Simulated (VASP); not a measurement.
The system is TiAl3.

```
Ti Al
1.0
    -1.91111    1.91111    4.28067
     1.91111   -1.91111    4.28067
     1.91111    1.91111   -4.28067
Ti Al
1 3
Direct
  0.00000 0.00000 0.00000
  0.25000 0.75000 0.50000
  0.75000 0.25000 0.50000
  0.50000 0.50000 0.00000
```

* Program: VASP 6.6.1
* Task: relaxation of cell and atoms
* Functional: PBE
* Dispersion: D3(BJ)
* Potentials or basis: VASP PAW PBE potentials, release 64 (Ti_sv, Al)
* Cutoff: 600 eV
* k mesh: 10 × 10 × 10
* Occupations: fermi-dirac, width 0.05 eV
* Spin: no spin polarisation

At the start: pressure -2.5 GPa; volume 15.63 Å³/atom.

How do energy, volume and symmetry change on relaxing?

Over 5 steps the energy falls by 2.7 meV/atom and the volume is 15.29 Å³/atom (-2.2 %); space group I4/mmm (No. 139, to 0.1 Å) before and after.

Step by step:
```tsv
step	energy change (eV)	largest force (eV/Å)	pressure (GPa)	volume (Å³)
1	0.0000	0.0000	-2.46	62.54
2	-0.0075	0.0000	1.47	60.39
3	-0.0109	0.0000	0.02	61.15
4	-0.0109	0.0000	-0.03	61.17
5	-0.0110	0.0000	-0.05	61.17
```

Final structure:
```
Ti Al
1.0
    -1.89797    1.89797    4.24539
     1.89797   -1.89797    4.24539
     1.89797    1.89797   -4.24539
Ti Al
1 3
Direct
  0.00000 0.00000 0.00000
  0.25000 0.75000 0.50000
  0.75000 0.25000 0.50000
  0.50000 0.50000 0.00000
```

Cost: the PBE+D3(BJ) cell relaxation behind this (4 atoms in its input) needed 17 min of wall time on one MPI rank of Intel Xeon Platinum 8488C (Sapphire Rapids). The command was `mpirun -np 1 vasp_std > vasp.out`. The host was shared with other jobs, which can slow a run.
